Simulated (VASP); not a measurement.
# V (Im-3m) in VASP: relaxation of cell and atoms with PBE

Aim: the relaxation of cell and atoms of V with PBE.

Everything below comes from runs of VASP 6.6.1. Logs are shortened: lines on timing, memory, paths and dates and some standing lists are left out, and cuts for length are marked.

### Step 1. The cell of the first run

It takes space group Im-3m (No. 229, cubic). Conventional cell: a = 3.001 Å, b = 3.001 Å, c = 3.001 Å, α = 90.00°, β = 90.00°, γ = 90.00°. V (site symmetry m-3m) has 14 V at 2.60 to 3.00 Å within 3.4 Å.

### Step 2. Relaxation of cell and atoms, PBE

INCAR reads:

```
SYSTEM = V
PREC = Accurate
ENCUT = 500
EDIFF = 1E-7
ISMEAR = 0
SIGMA = 0.1
LREAL = .FALSE.
LASPH = .TRUE.
NELM = 120
ALGO = Normal
ISIF = 3
LWAVE = .FALSE.
LCHARG = .FALSE.
GGA = PE
IBRION = 2
NSW = 100
EDIFFG = -0.002
GGA_COMPAT = .FALSE.
NELMIN = 4
```

KPOINTS reads:

```
Automatic mesh
0
G
  20 20 20
  0 0 0
```

POSCAR reads:

```
V
1.0
   -1.5006654676      1.5006654676      1.5006654676
    1.5006654676     -1.5006654676      1.5006654676
    1.5006654676      1.5006654676     -1.5006654676
V
1
Direct
    0.0000000000      0.0000000000      0.0000000000
```

Potentials or basis: VASP PAW PBE potentials, release 64 (V_sv).

Launch:

```console
$ cat potpaw_PBE.64/V_sv/POTCAR > POTCAR
$ mpirun -np 1 vasp_std > vasp.out
```

OUTCAR:

```text
SYSTEM = V
   PREC = Accurate
   ENCUT = 500
   EDIFF = 1E-7
   ISMEAR = 0
   LREAL = .FALSE.
   LASPH = .TRUE.
   NELM = 120
   ISIF = 3
   GGA = PE
   IBRION = 2
   NSW = 100
   EDIFFG = -0.002
   NELMIN = 4

 ion  position               nearest neighbor table
   1  0.000  0.000  0.000-

  LATTYP: Found a body centered cubic cell.
 ALAT       =     3.0013309352

  Lattice vectors:

 A1 = (  -1.5006654676,   1.5006654676,   1.5006654676)
 A2 = (   1.5006654676,  -1.5006654676,   1.5006654676)
 A3 = (   1.5006654676,   1.5006654676,  -1.5006654676)

Analysis of symmetry for initial positions (statically):
=====================================================================
 Subroutine PRICEL returns:
 Original cell was already a primitive cell.

 Routine SETGRP: Setting up the symmetry group for a
 body centered cubic supercell.

 Subroutine GETGRP returns: Found 48 space group operations
 (whereof 48 operations were pure point group operations)
 out of a pool of 48 trial point group operations.

The static configuration has the point symmetry O_h .

Analysis of symmetry for dynamics (positions and initial velocities):
=====================================================================
 Subroutine PRICEL returns:
 Original cell was already a primitive cell.

 Routine SETGRP: Setting up the symmetry group for a
 body centered cubic supercell.

 Subroutine GETGRP returns: Found 48 space group operations
 (whereof 48 operations were pure point group operations)
 out of a pool of 48 trial point group operations.

The dynamic configuration has the point symmetry O_h .

 Subroutine INISYM returns: Found 48 space group operations
 (whereof 48 operations are pure point group operations),
 and found     1 'primitive' translations

----------------------------------------------------------------------------------------

                                     Primitive cell

  volume of cell :      13.5180

  direct lattice vectors                    reciprocal lattice vectors
    -1.500665468  1.500665468  1.500665468     0.000000000  0.333185517  0.333185517
     1.500665468 -1.500665468  1.500665468     0.333185517  0.000000000  0.333185517
     1.500665468  1.500665468 -1.500665468     0.333185517  0.333185517  0.000000000

  length of vectors
     2.599228835  2.599228835  2.599228835     0.471195477  0.471195477  0.471195477

  position of ions in fractional coordinates (direct lattice)
     0.000000000  0.000000000  0.000000000

  ion indices of the primitive-cell ions
   primitive index   ion index
                 1           1

----------------------------------------------------------------------------------------

 KPOINTS: Automatic mesh

Automatic generation of k-mesh.
 Grid dimensions read from file:
 generate k-points for:   20   20   20

 Generating k-lattice:

  Cartesian coordinates                     Fractional coordinates (reciprocal lattice)
     0.000000000  0.016659276  0.016659276     0.050000000  0.000000000  0.000000000
     0.016659276  0.000000000  0.016659276     0.000000000  0.050000000  0.000000000
     0.016659276  0.016659276  0.000000000     0.000000000  0.000000000  0.050000000

  Length of vectors
     0.023559774  0.023559774  0.023559774

  Shift w.r.t. Gamma in fractional coordinates (k-lattice)
     0.000000000  0.000000000  0.000000000

 Subroutine IBZKPT returns following result:
 ===========================================

 Found    256 irreducible k-points:

 Following reciprocal coordinates:
            Coordinates               Weight
  0.000000  0.000000  0.000000      1.000000
  0.050000  0.000000  0.000000     12.000000
  0.100000  0.000000  0.000000     12.000000
  0.150000  0.000000  0.000000     12.000000
  0.200000  0.000000  0.000000     12.000000
  0.250000  0.000000  0.000000     12.000000
[... 16 lines left out ...]
  0.200000  0.100000  0.000000     48.000000
  0.250000  0.100000  0.000000     48.000000
 [... further k-points ...]
   k-points           NKPTS =    256   k-points in BZ     NKDIM =    256   number of bands    NBANDS=     10
   number of dos      NEDOS =    301   number of ions     NIONS =      1
   total plane-waves  NPLWV =   8000
   dimension x,y,z NGX =    20 NGY =   20 NGZ =   20
   dimension x,y,z NGXF=    40 NGYF=   40 NGZF=   40
   ions per type =               1
   NGX,Y,Z   is equivalent  to a cutoff of  12.79, 12.79, 12.79 a.u.
   NGXF,Y,Z  is equivalent  to a cutoff of  25.58, 25.58, 25.58 a.u.
 SYSTEM =  V
   PREC   = accura    normal or accurate (medium, high low for compatibility)
   ISTART =      0    job   : 0-new  1-cont  2-samecut
   ICHARG =      2    charge: 1-file 2-atom 10-const
   ISPIN  =      1    spin polarized calculation?
   LNONCOLLINEAR =      F non collinear calculations
   LSORBIT =      F    spin-orbit coupling
   LASPH  =      T    aspherical Exc in radial PAW
   ENCUT  =  500.0 eV  36.75 Ry    6.06 a.u.   4.74  4.74  4.74*2*pi/ulx,y,z
   NELM   =    120;   NELMIN=  4; NELMDL= -5     # of ELM steps
   EDIFF  = 0.1E-06   stopping-criterion for ELM
   LREAL  =      F    real-space projection
   EDIFFG = -.2E-02   stopping-criterion for IOM
   NSW    =    100    number of steps for IOM
   IBRION =      2    ionic relax: 0-MD 1-quasi-New 2-CG
   NFREE  =      1    steps in history (QN), initial steepest desc. (CG)
   ISIF   =      3    stress and relaxation
   ISYM   =      2    0-nonsym 1-usesym 2-fastsym
   POTIM  = 0.5000    time-step for ionic-motion
   TEBEG  =    0.0;   TEEND  =   0.0 temperature during run
   PSTRESS=    0.0 pullay stress
   NELECT =      13.0000    total number of electrons
   NUPDOWN=      -1.0000    fix difference up-down
   EMIN   =  10.00;   EMAX   =-10.00  energy-range for DOS
   EFERMI =   0.00;   METHOD = LEGACY
   ISMEAR =     0;   SIGMA  =   0.10  broadening in eV -4-tet -1-fermi 0-gaus
   EFERMI_NEDOS =   21; number of points for ismear=-14 and -15
   IALGO  =     38    algorithm
   IMIX   =      4    mixing-type and parameters
     AMIX     =   0.40;   BMIX     =  1.00
     AMIX_MAG =   1.60;   BMIX_MAG =  1.00
  volume/ion in A,a.u.               =      13.52        91.22
  Fermi-wavevector in a.u.,A,eV,Ry     =   1.615916  3.053638 35.527314  2.611184
  Thomas-Fermi vector in A             =   2.710586
   LORBIT       =      0    0 simple, 1 ext, 2 COOP (PROOUT), +10 PAW based schemes
   GGA     = PE    functional components
   LHFCALC =     F    Hartree Fock is set to
   AEXX    =    0.0000 exact exchange contribution
   IVDW    =     0    specifies the selected vdW correction
   LEPSILON=     F    determine dielectric tensor
   LRPA    =     F    only Hartree local field effects (RPA)
 conjugate gradient relaxation of ions
 non-spin polarized calculation
 Gauss-broadening in eV      SIGMA  =   0.10
  energy-cutoff  :      500.00
  volume of cell :       13.52
 maximum number of plane-waves:       370
   NGX =  9   NGY =  9   NGZ =  9

--------------------------------------- Ionic step        1  -------------------------------------------

 number of electron      12.9999990 magnetization

 Free energy of the ion-electron system (eV)
  ---------------------------------------------------
  ext. energy  EPLUGINS =         0.00000000
  ---------------------------------------------------
  free energy    TOTEN  =        -8.99660233 eV

  energy without entropy =       -8.98779401  energy(sigma->0) =       -8.99219817

------------------------ aborting loop because EDIFF is reached ----------------------------------------

  FORCE on cell =-STRESS in cart. coord.  units (eV):
  Direction    XX          YY          ZZ          XY          YZ          ZX
  --------------------------------------------------------------------------------------
  -------------------------------------------------------------------------------------
  Total       -0.0572953     -0.0572953     -0.0572953      0.0000000     -0.0000000      0.0000000
  in kB       -6.7907585     -6.7907585     -6.7907585      0.0000000     -0.0000000      0.0000000
  external PRESSURE =      -6.7907585 kB  Pullay stress =       0.0000000 kB
[... 55 lines left out ...]
  energy  without entropy=       -8.9878056249  energy(sigma->0) =       -8.99217454

--------------------------------------- Ionic step        3  -------------------------------------------

 number of electron      12.9999990 magnetization

 Free energy of the ion-electron system (eV)
  ---------------------------------------------------
  ext. energy  EPLUGINS =         0.00000000
  ---------------------------------------------------
  free energy    TOTEN  =        -8.99670920 eV

  energy without entropy =       -8.98793271  energy(sigma->0) =       -8.99232096

 E-fermi :   9.7049     XC(G=0): -12.9058

 val. band max:        9.7037759709   @ k =  -0.3000   0.3000   0.1500
 cond. band min:       9.7076578942   @ k =   0.1000   0.0500   0.0500
 fundamental gap:      0.0038819233
 Fermi energy:         9.7049410187

 k-point     1 :       0.0000    0.0000    0.0000
  band No.  band energies     occupation
      1     -54.0143      2.00000
      2     -27.3148      2.00000
      3     -27.3148      2.00000
      4     -27.3148      2.00000
      5       3.1218      2.00000
      6      10.1183      0.00000
      7      10.1183      0.00000
      8      10.1183      0.00000
      9      12.1278      0.00000
     10      12.1278      0.00000
[... 287 lines left out ...]
 k-point    24 :       0.2500    0.1000    0.0000
  band No.  band energies     occupation
      1     -53.8777      2.00000
      2     -27.9212      2.00000
      3     -27.5098      2.00000
      4     -27.3495      2.00000
      5       6.1312      2.00000
      6       9.0561      2.00000
      7       9.4312      1.99989
      8      11.7519      0.00000
      9      12.4138      0.00000
     10      12.6744      0.00000

 [... further k-points ...]

------------------------ aborting loop because EDIFF is reached ----------------------------------------

  FORCE on cell =-STRESS in cart. coord.  units (eV):
  Direction    XX          YY          ZZ          XY          YZ          ZX
  --------------------------------------------------------------------------------------
  -------------------------------------------------------------------------------------
  Total        0.0002589      0.0002589      0.0002589     -0.0000000     -0.0000000     -0.0000000
  in kB        0.0307936      0.0307936      0.0307936     -0.0000000     -0.0000000     -0.0000000
  external PRESSURE =       0.0307936 kB  Pullay stress =       0.0000000 kB
[... 16 lines left out ...]
  FREE ENERGIE OF THE ION-ELECTRON SYSTEM (eV)
  ---------------------------------------------------
  free  energy   TOTEN  =        -8.9967092019 eV

  energy  without entropy=       -8.9879327113  energy(sigma->0) =       -8.99232096

 reached required accuracy - stopping structural energy minimisation
```

Wall time 54 s (1 thread of Intel Xeon 8481C, shared host); peak memory 0.16 GiB.

Results:

| Item | Value |
| --- | --- |
| Free energy | -8.9967 eV |
| Relaxed volume | 13.47 Å³/atom |
| Relaxed cell | a = 2.596 Å, b = 2.596 Å, c = 2.596 Å, α = 109.47°, β = 109.47°, γ = 109.47° |
| Space group after relaxing (to 0.1 Å) | Im-3m (No. 229) |
| Energy gained by relaxing | 0.1 meV/atom |
| Ionic steps | 3 |
| Pressure after relaxing | 0.0 GPa |
| Band gap on the k mesh | zero (an odd number of electrons rules out a gap without spin polarisation) |

Step by step:
```
step  energy change (eV)  largest force (eV/Å)  pressure (GPa)  volume (Å³)
   1              0.0000                0.0000           -0.68        13.52
   2              0.0001                0.0000            0.87        13.41
   3             -0.0001                0.0000            0.00        13.47
```

Final structure:
```
CELL_PARAMETERS angstrom
-1.49881 1.49881 1.49881
1.49881 -1.49881 1.49881
1.49881 1.49881 -1.49881
ATOMIC_POSITIONS crystal
V 0.00000 0.00000 0.00000
```
